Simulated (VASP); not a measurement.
SrCoN2: relaxation of cell and atoms with PBE

The system is SrCoN2.

```xyz
4
Lattice="4.0590 0.0000 0.0000 0.0000 4.0590 0.0000 0.0000 0.0000 3.7607" Properties=species:S:1:pos:R:3 pbc="T T T"
Sr    2.0295    2.0295    1.8803
Co    0.0000    0.0000    0.0000
N     2.0295    0.0000    0.0000
N     0.0000    2.0295    0.0000
```

```
Program                : VASP 6.6.1
Task                   : relaxation of cell and atoms
Functional             : PBE
Potentials or basis    : VASP PAW PBE potentials, release 64 (Sr_sv, Co, N)
Cutoff                 : 600 eV
k mesh                 : 4 × 4 × 4
Occupations            : gaussian, width 0.1 eV
Spin                   : collinear spin, ferromagnetic start
Starting moments       : [0.0, 3.0, 0.0, 0.0] μB
Dipole correction      : no
Further INCAR settings : ALGO = Normal; EDIFF = 1e-06; IBRION = 2; EDIFFG = -0.04; NSW = 90; ISIF = 3
```

```
Relaxed volume                                        : 13.66 Å³/atom
Relaxed cell                                          : a = 3.719 Å, b = 3.719 Å, c = 3.951 Å, α = 90.00°, β = 90.00°, γ = 90.00°
Space group after relaxing (to 0.1 Å)                 : P4/mmm (No. 123)
Energy gained by relaxing                             : 175.7 meV/atom
Ionic steps                                           : 8
Pressure after relaxing                               : -0.4 GPa
Net moment                                            : 2.08 μB per cell
Site moments                                          : Sr +0.01; Co +0.86; N +0.44 μB
Valence electrons inside the program's atomic spheres : Sr 8.07; Co 8.51; N 3.59
```

Stress tensor (GPa, compression positive):
```
-0.44  0.00  0.00
 0.00 -0.44  0.00
 0.00  0.00 -0.22
```

The path:
```tsv
step	energy change (eV)	largest force (eV/Å)	pressure (GPa)	volume (Å³)
1	0.0000	0.0000	-13.26	61.96
2	-0.5651	0.0000	5.73	51.03
3	-0.6314	0.0000	3.34	52.49
4	-0.6338	0.0000	2.43	52.99
5	-0.6856	0.0000	1.30	53.83
6	-0.7025	0.0000	-0.46	54.72
7	-0.7027	0.0000	-0.36	54.61
8	-0.7028	0.0000	-0.37	54.64
```

Final structure:
```
CELL_PARAMETERS angstrom
3.71908 0.00000 0.00000
0.00000 3.71908 0.00000
0.00000 0.00000 3.95073
ATOMIC_POSITIONS crystal
Sr 0.50000 0.50000 0.50000
Co 0.00000 0.00000 0.00000
N 0.50000 0.00000 0.00000
N 0.00000 0.50000 0.00000
```

Levels at points of the mesh, in eV from the Fermi level:
Spin up:
| k point | band 12 | band 13 | band 14 | band 15 | band 16 | band 17 | band 18 | band 19 | band 20 |
| --- | --- | --- | --- | --- | --- | --- | --- | --- | --- |
| (0.00, 0.00, 0.00) | -2.16 | -2.16 | -1.27 | -0.76 | -0.50 | -0.50 | 1.89 | 4.22 | 6.14 |
| (0.50, 0.00, 0.00) | -2.88 | -2.10 | -1.98 | -0.12 | 0.46 | 1.23 | 3.43 | 6.02 | 6.11 |
| (0.50, 0.50, 0.00) | -2.25 | -0.96 | 0.09 | 0.09 | 0.12 | 4.67 | 4.96 | 7.36 | 8.16 |
| (0.00, 0.00, 0.50) | -2.17 | -2.17 | -1.45 | -0.68 | -0.66 | -0.66 | 3.38 | 6.50 | 7.55 |
| (0.50, 0.00, 0.50) | -2.26 | -2.07 | -1.48 | -0.46 | -0.11 | 1.59 | 4.28 | 5.55 | 5.72 |
| (0.50, 0.50, 0.50) | -1.14 | -0.49 | 0.24 | 0.37 | 0.37 | 0.44 | 4.97 | 6.80 | 6.80 |
Spin down:
| k point | band 9 | band 10 | band 11 | band 12 | band 13 | band 14 | band 15 | band 16 | band 17 | band 18 |
| --- | --- | --- | --- | --- | --- | --- | --- | --- | --- | --- |
| (0.00, 0.00, 0.00) | -2.24 | -2.16 | -1.56 | -1.30 | -1.30 | -0.64 | -0.10 | 0.71 | 0.71 | 2.17 |
| (0.50, 0.00, 0.00) | -3.05 | -2.68 | -2.60 | -1.63 | -1.54 | -1.23 | 1.34 | 1.58 | 1.81 | 3.50 |
| (0.50, 0.50, 0.00) | -5.28 | -3.73 | -3.73 | -1.88 | 0.63 | 0.96 | 0.96 | 1.78 | 4.83 | 5.57 |
| (0.00, 0.00, 0.50) | -3.76 | -1.97 | -1.52 | -1.31 | -1.31 | -0.86 | 0.01 | 0.38 | 0.38 | 3.53 |
| (0.50, 0.00, 0.50) | -3.48 | -2.46 | -2.11 | -1.44 | -0.90 | -0.68 | 0.75 | 1.16 | 2.21 | 4.27 |
| (0.50, 0.50, 0.50) | -4.48 | -3.27 | -3.27 | -0.59 | 0.27 | 1.16 | 1.23 | 1.23 | 1.97 | 5.59 |

It took 3.7 min on 1 thread of Intel(R) Xeon(R) 6975P-C (Granite Rapids), on a shared host, peak memory 0.24 GiB.

Caveat: the k points lie up to 0.42 Å⁻¹ apart in the final cell; a cell with one magnetic atom can't hold antiferromagnetic order, which such compounds often take. With open d or f shells a metallic result of PBE can be an artefact of self-interaction; +U or a hybrid may open a gap.
